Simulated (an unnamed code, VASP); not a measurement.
**SiNi in VASP and in the unnamed code**

```
Si Ni
1.0
    -2.83604    2.83604    2.83604
     2.83604   -2.83604    2.83604
     2.83604    2.83604   -2.83604
Si Ni
4 4
Cartesian
  1.4180 1.4180 1.4180
  1.4180 1.4180 -1.4180
  1.4180 -1.4180 1.4180
  -1.4180 1.4180 1.4180
  2.8360 0.0000 0.0000
  0.0000 2.8360 0.0000
  0.0000 0.0000 2.8360
  0.0000 0.0000 0.0000
```

Alike in both runs: task relaxation of cell and atoms; functional PBE; k mesh 8 × 8 × 8; occupations gaussian, width 0.1 eV; no spin polarisation.

|  | VASP | unnamed code |
| --- | --- | --- |
| version | VASP 6.6.1 | unnamed code |
| potentials or method | VASP PAW PBE potentials, release 64 (Si, Ni), cutoff 600 eV | scalar-relativistic, plane waves, PAW |
| valence electrons in the cell | 56 | 88 |

|  | VASP | unnamed code | unnamed code less VASP |
| --- | --- | --- | --- |
| gap on the k mesh at the Fermi level, each at its own relaxed structure (eV) | none | none | - |
| relaxed volume (Å³/atom) | 11.43 | 11.43 | -0.001 |
| relaxed cell length with the largest relative difference (Å) | 4.916 | 4.916 | -0.0002 |

A gap of «none» marks a metal or a gap that the smearing closes. VASP's potentials hold 56 valence electrons a cell and the unnamed code's 88, so a difference there can come from the potentials and not from the codes.

Cost of the runs:

|  | VASP | unnamed code |
| --- | --- | --- |
| wall time | not given | 23 s |
| run on | 1 core | 1 thread |
| processor | Intel Xeon Platinum 8375C (Ice Lake) | Intel Xeon Platinum 8488C (Sapphire Rapids) |
| launch command | `mpirun -np 1 vasp_std > vasp.out` | `dft run input.yaml --threads 1 --pin off --max-ram 2560MiB --backend cpu --events-out ev --progress --plain --runs-dir out` |

Each time is that of a single run on a shared host, so it is rough. The unnamed code's time covers its whole relaxation, of 4 steps. The unnamed code was a development build.
